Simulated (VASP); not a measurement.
# GdO (F-43m) in VASP: single point with LDA

Aim: the single point of GdO with LDA.

All numbers are computed with VASP 6.6.1; they aren't measurements. Logs are shortened: lines on timing, memory, paths and dates and some standing lists are left out, and cuts for length are marked.

**1. The cell of the first run**

The structure is cubic, space group F-43m (No. 216). Conventional cell: a = 5.400 Å, b = 5.400 Å, c = 5.400 Å, α = 90.00°, β = 90.00°, γ = 90.00°. Within 3.1 Å of Gd (site symmetry -43m) lie 4 O at 2.34 Å. O (site symmetry -43m) has 4 Gd at 2.34 Å within 3.1 Å.

**2. Single point, LDA, collinear spin, ferromagnetic start**

File INCAR:

```
SYSTEM = GdO
  ALGO = Normal
  EDIFF = 1E-6
  ENCUT = 600
  GGA = CA
  GGA_COMPAT = .False.
  ISIF = 2
  ISMEAR = -1
  ISPIN = 2
  LASPH = .True.
  LCHARG = .False.
  LMAXMIX = 6
  LORBIT = 11
  LREAL = .False.
  LWAVE = .False.
  MAGMOM = 7 0
  NBANDS = 23
  NELM = 200
  PREC = Accurate
  SIGMA = 0.03
```

File KPOINTS:

```
k-points
0
Gamma
  11 11 11
  0 0 0
```

File POSCAR:

```
GdO
1.0
    0.0000000000      2.7000000000      2.7000000000
    2.7000000000      0.0000000000      2.7000000000
    2.7000000000      2.7000000000      0.0000000000
Gd O
1 1
Direct
    0.0000000000      0.0000000000      0.0000000000
    0.2500000000      0.2500000000      0.2500000000
```

Potentials or basis: VASP PAW PBE potentials, release 64 (Gd, O).

Launch:

```console
$ cat potpaw_PBE.64/Gd/POTCAR potpaw_PBE.64/O/POTCAR > POTCAR
$ mpirun -np 1 vasp_std > vasp.out
```

OUTCAR:

```text
SYSTEM = GdO
   EDIFF = 1E-6
   ENCUT = 600
   GGA = CA
   ISIF = 2
   ISMEAR = -1
   ISPIN = 2
   LASPH = .True.
   LORBIT = 11
   LREAL = .False.
   NELM = 200
   PREC = Accurate

 ion  position               nearest neighbor table
   1  0.000  0.000  0.000-   2 2.34   2 2.34   2 2.34   2 2.34
   2  0.250  0.250  0.250-   1 2.34   1 2.34   1 2.34   1 2.34

  LATTYP: Found a face centered cubic cell.
 ALAT       =     5.4000000000

  Lattice vectors:

 A1 = (   0.0000000000,   2.7000000000,   2.7000000000)
 A2 = (   2.7000000000,   0.0000000000,   2.7000000000)
 A3 = (   2.7000000000,   2.7000000000,   0.0000000000)

Analysis of symmetry for initial positions (statically):
=====================================================================
 Subroutine PRICEL returns:
 Original cell was already a primitive cell.

 Routine SETGRP: Setting up the symmetry group for a
 face centered cubic supercell.

 Subroutine GETGRP returns: Found 24 space group operations
 (whereof 24 operations were pure point group operations)
 out of a pool of 48 trial point group operations.

The static configuration has the point symmetry T_d .

Analysis of symmetry for dynamics (positions and initial velocities):
=====================================================================
 Subroutine PRICEL returns:
 Original cell was already a primitive cell.

 Routine SETGRP: Setting up the symmetry group for a
 face centered cubic supercell.

 Subroutine GETGRP returns: Found 24 space group operations
 (whereof 24 operations were pure point group operations)
 out of a pool of 48 trial point group operations.

The dynamic configuration has the point symmetry T_d .

Analysis of structural, dynamic, and magnetic symmetry:
=====================================================================
 Subroutine PRICEL returns:
 Original cell was already a primitive cell.

 Routine SETGRP: Setting up the symmetry group for a
 face centered cubic supercell.

 Subroutine GETGRP returns: Found 24 space group operations
 (whereof 24 operations were pure point group operations)
 out of a pool of 48 trial point group operations.

The overall configuration has the point symmetry T_d .

 Subroutine INISYM returns: Found 24 space group operations
 (whereof 24 operations are pure point group operations),
 and found     1 'primitive' translations

----------------------------------------------------------------------------------------

                                     Primitive cell

  volume of cell :      39.3660

  direct lattice vectors                    reciprocal lattice vectors
     0.000000000  2.700000000  2.700000000    -0.185185185  0.185185185  0.185185185
     2.700000000  0.000000000  2.700000000     0.185185185 -0.185185185  0.185185185
     2.700000000  2.700000000  0.000000000     0.185185185  0.185185185 -0.185185185

  length of vectors
     3.818376618  3.818376618  3.818376618     0.320750150  0.320750150  0.320750150

  position of ions in fractional coordinates (direct lattice)
     0.000000000  0.000000000  0.000000000
     0.250000000  0.250000000  0.250000000

  ion indices of the primitive-cell ions
   primitive index   ion index
                 1           1
                 2           2

----------------------------------------------------------------------------------------

 KPOINTS: k-points

Automatic generation of k-mesh.
 Grid dimensions read from file:
 generate k-points for:   11   11   11

 Generating k-lattice:

  Cartesian coordinates                     Fractional coordinates (reciprocal lattice)
    -0.016835017  0.016835017  0.016835017     0.090909091  0.000000000  0.000000000
     0.016835017 -0.016835017  0.016835017     0.000000000  0.090909091  0.000000000
     0.016835017  0.016835017 -0.016835017     0.000000000  0.000000000  0.090909091

  Length of vectors
     0.029159105  0.029159105  0.029159105

  Shift w.r.t. Gamma in fractional coordinates (k-lattice)
     0.000000000  0.000000000  0.000000000

 Subroutine IBZKPT returns following result:
 ===========================================

 Found     56 irreducible k-points:

 Following reciprocal coordinates:
            Coordinates               Weight
  0.000000  0.000000  0.000000      1.000000
  0.090909  0.000000  0.000000      8.000000
  0.181818  0.000000  0.000000      8.000000
  0.272727  0.000000  0.000000      8.000000
  0.363636  0.000000  0.000000      8.000000
  0.454545  0.000000  0.000000      8.000000
[... 16 lines left out ...]
 -0.272727  0.181818  0.000000     24.000000
 -0.181818  0.181818  0.000000     12.000000
 [... further k-points ...]
   k-points           NKPTS =     56   k-points in BZ     NKDIM =     56   number of bands    NBANDS=     23
   number of dos      NEDOS =    301   number of ions     NIONS =      2
   total plane-waves  NPLWV =  32768
   dimension x,y,z NGX =    32 NGY =   32 NGZ =   32
   dimension x,y,z NGXF=    64 NGYF=   64 NGZF=   64
   ions per type =               1   1
   NGX,Y,Z   is equivalent  to a cutoff of  13.93, 13.93, 13.93 a.u.
   NGXF,Y,Z  is equivalent  to a cutoff of  27.86, 27.86, 27.86 a.u.
 SYSTEM =  GdO
   PREC   = accura    normal or accurate (medium, high low for compatibility)
   ISTART =      0    job   : 0-new  1-cont  2-samecut
   ICHARG =      2    charge: 1-file 2-atom 10-const
   ISPIN  =      2    spin polarized calculation?
   LNONCOLLINEAR =      F non collinear calculations
   LSORBIT =      F    spin-orbit coupling
   LASPH  =      T    aspherical Exc in radial PAW
   ENCUT  =  600.0 eV  44.10 Ry    6.64 a.u.   7.63  7.63  7.63*2*pi/ulx,y,z
   NELM   =    200;   NELMIN=  2; NELMDL= -5     # of ELM steps
   EDIFF  = 0.1E-05   stopping-criterion for ELM
   LREAL  =      F    real-space projection
   EDIFFG = 0.1E-04   stopping-criterion for IOM
   NSW    =      0    number of steps for IOM
   IBRION =     -1    ionic relax: 0-MD 1-quasi-New 2-CG
   NFREE  =      0    steps in history (QN), initial steepest desc. (CG)
   ISIF   =      2    stress and relaxation
   ISYM   =      2    0-nonsym 1-usesym 2-fastsym
   POTIM  = 0.5000    time-step for ionic-motion
   TEBEG  =    0.0;   TEEND  =   0.0 temperature during run
   PSTRESS=    0.0 pullay stress
   NELECT =      24.0000    total number of electrons
   NUPDOWN=      -1.0000    fix difference up-down
   EMIN   =  10.00;   EMAX   =-10.00  energy-range for DOS
   EFERMI =   0.00;   METHOD = LEGACY
   ISMEAR =    -1;   SIGMA  =   0.03  broadening in eV -4-tet -1-fermi 0-gaus
   EFERMI_NEDOS =   21; number of points for ismear=-14 and -15
   IALGO  =     38    algorithm
   IMIX   =      4    mixing-type and parameters
     AMIX     =   0.40;   BMIX     =  1.00
     AMIX_MAG =   1.60;   BMIX_MAG =  1.00
  volume/ion in A,a.u.               =      19.68       132.83
  Fermi-wavevector in a.u.,A,eV,Ry     =   1.388156  2.623234 26.218100  1.926976
  Thomas-Fermi vector in A             =   2.512309
   LORBIT       =     11    0 simple, 1 ext, 2 COOP (PROOUT), +10 PAW based schemes
   GGA     = CA    functional components
   LHFCALC =     F    Hartree Fock is set to
   AEXX    =    0.0000 exact exchange contribution
   IVDW    =     0    specifies the selected vdW correction
   LEPSILON=     F    determine dielectric tensor
   LRPA    =     F    only Hartree local field effects (RPA)
 spin polarized calculation
  energy-cutoff  :      600.00
  volume of cell :       39.37
 maximum number of plane-waves:      1363
   NGX = 15   NGY = 15   NGZ = 15

 number of electron      24.0000005 magnetization       7.0447379

 Free energy of the ion-electron system (eV)
  ---------------------------------------------------
  ext. energy  EPLUGINS =         0.00000000
  ---------------------------------------------------
  free energy    TOTEN  =       -22.90743461 eV

  energy without entropy =      -22.89533438  energy(sigma->0) =      -22.90138450

 E-fermi :   3.7674     XC(G=0): -10.5258

 val. band max:        3.7669888737   @ k =  -0.4545   0.2727   0.0909
 cond. band min:       3.7685130110   @ k =  -0.4545   0.0909   0.0000
 fundamental gap:      0.0015241373
 Fermi energy:         3.7674270942

 spin component 1

 k-point     1 :       0.0000    0.0000    0.0000
  band No.  band energies     occupation
      1     -41.0744      1.00000
      2     -18.5712      1.00000
      3     -18.5712      1.00000
      4     -18.5712      1.00000
      5     -15.4116      1.00000
      6      -2.1466      1.00000
[... 15 lines left out ...]
     22      15.2930      0.00000
     23      15.2945      0.00000
[... 575 lines left out ...]
      1     -41.0471      1.00000
      2     -19.2087      1.00000
      3     -18.7217      1.00000
      4     -18.6145      1.00000
      5     -14.7760      1.00000
      6      -2.2336      1.00000
[... 15 lines left out ...]
     22      12.1188      0.00000
     23      14.4396      0.00000

 [... further k-points ...]

 spin component 2

 k-point     1 :       0.0000    0.0000    0.0000
  band No.  band energies     occupation
      1     -38.2846      1.00000
      2     -16.4820      1.00000
      3     -16.4820      1.00000
      4     -16.4820      1.00000
      5     -15.4056      1.00000
      6      -1.9166      1.00000
[... 15 lines left out ...]
     22      15.7953      0.00000
     23      15.8808      0.00000
[... 575 lines left out ...]
      1     -38.2485      1.00000
      2     -17.6250      1.00000
      3     -16.6785      1.00000
      4     -16.5370      1.00000
      5     -14.3005      1.00000
      6      -1.9682      1.00000
[... 15 lines left out ...]
     22      12.8476      0.00000
     23      15.2280      0.00000

 [... further k-points ...]

------------------------ aborting loop because EDIFF is reached ----------------------------------------

  FORCE on cell =-STRESS in cart. coord.  units (eV):
  Direction    XX          YY          ZZ          XY          YZ          ZX
  --------------------------------------------------------------------------------------
  -------------------------------------------------------------------------------------
  Total       -1.7485051     -1.7485051     -1.7485051      0.0000000      0.0000000      0.0000000
  in kB      -71.1633194    -71.1633194    -71.1633194      0.0000000      0.0000000      0.0000000
  external PRESSURE =     -71.1633194 kB  Pullay stress =       0.0000000 kB

 VOLUME and BASIS-vectors are now :
 -----------------------------------------------------------------------------
  energy-cutoff  :      600.00
  volume of cell :       39.37
      direct lattice vectors                 reciprocal lattice vectors
     0.000000000  2.700000000  2.700000000    -0.185185185  0.185185185  0.185185185
     2.700000000  0.000000000  2.700000000     0.185185185 -0.185185185  0.185185185
     2.700000000  2.700000000  0.000000000     0.185185185  0.185185185 -0.185185185

 POSITION                                       TOTAL-FORCE (eV/Angst)
 -----------------------------------------------------------------------------------
      0.00000      0.00000      0.00000        -0.000000     -0.000000      0.000000
      1.35000      1.35000      1.35000         0.000000      0.000000     -0.000000
 -----------------------------------------------------------------------------------
    total drift:                               -0.000000     -0.000000     -0.000000

  FREE ENERGIE OF THE ION-ELECTRON SYSTEM (eV)
  ---------------------------------------------------
  free  energy   TOTEN  =       -22.9074346085 eV

  energy  without entropy=      -22.8953343822  energy(sigma->0) =      -22.90138450

 total charge

# of ion       s       p       d       f       tot
--------------------------------------------------
    1        2.029   5.596   0.456   7.150  15.231
    2        1.552   3.399   0.000   0.000   4.952
--------------------------------------------------
tot          3.581   8.996   0.456   7.150  20.182

 magnetization (x)

# of ion       s       p       d       f       tot
--------------------------------------------------
    1       -0.003  -0.045   0.120   6.630   6.701
    2       -0.002  -0.046   0.000   0.000  -0.048
--------------------------------------------------
tot         -0.005  -0.092   0.120   6.630   6.653
```

It took 3.4 min on 1 thread of Intel Xeon 8481C, shared host; peak memory 0.24 GiB.

Results:

```yaml
Free_energy: -22.9074 eV
Pressure: -7.1 GPa
Net_moment: 7.04 μB per cell
Site_moments: Gd +6.70; O -0.05 μB
Valence_electrons_inside_the_program's_atomic_spheres: Gd 15.23; O 4.95
```

Caveat: the cell stands under tension; the PAW data sets were made with another functional, which shifts forces and pressure a little; spin-orbit coupling is left out, which moves the levels of the heavy elements; a cell with one magnetic atom can't hold antiferromagnetic order, which such compounds often take; semilocal functionals describe open f shells poorly, which spoils levels, moments and volumes.
